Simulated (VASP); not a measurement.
A run of VASP 6.6.1:

POSCAR

```
Mn
1.0
    0.0000000000      2.3804347689      2.3804347689
    2.3804347689      0.0000000000      2.3804347689
    2.3804347689      2.3804347689      0.0000000000
Mn
2
Direct
    0.1250000000      0.1250000000      0.1250000000
    0.8750000000      0.8750000000      0.8750000000
```

Contents of INCAR.step1:

```
SYSTEM = Mn
  PREC = Accurate
  ENCUT = 750
  ISMEAR = -1
  SIGMA = 0.1
  LREAL = .FALSE.
  LASPH = .TRUE.
  NELM = 120
  NBANDS = 22
  GGA = PE
  ALGO = Normal
  EDIFF = 1E-5
  LWAVE = .TRUE.
  LCHARG = .FALSE.
  GGA_COMPAT = .FALSE.
```

INCAR.step2

```
SYSTEM = Mn
  PREC = Accurate
  ENCUT = 750
  EDIFF = 1E-6
  ISMEAR = -1
  SIGMA = 0.1
  LREAL = .FALSE.
  LASPH = .TRUE.
  NELM = 120
  ALGO = Normal
  ISIF = 2
  LWAVE = .FALSE.
  LCHARG = .TRUE.
  METAGGA = R2SCAN
  LMIXTAU = .TRUE.
  LELF = .TRUE.
  LVHAR = .TRUE.
  NBANDS = 22
  ISTART = 1
  GGA_COMPAT = .FALSE.
```

KPOINTS

```
Automatic mesh
0
G
  13 13 13
  0 0 0
```

Potentials or basis: VASP PAW PBE potentials, release 64 (Mn_sv).

The run is started by

```console
$ cat potpaw_PBE.64/Mn_sv/POTCAR > POTCAR
$ cp INCAR.step1 INCAR
$ mpirun -np 1 vasp_std > vasp.out
$ cp INCAR.step2 INCAR
$ mpirun -np 1 vasp_std > vasp.out
```

Hardware: 1 thread of Intel(R) Xeon(R) Platinum 8488C (Sapphire Rapids), with other jobs on the host.

Problem. Estimate the wall time of this run.

Solution. Run time: 4.3 min on 1 thread of Intel(R) Xeon(R) Platinum 8488C (Sapphire Rapids), on a shared host, peak memory 0.21 GiB. Counts: k points 84.
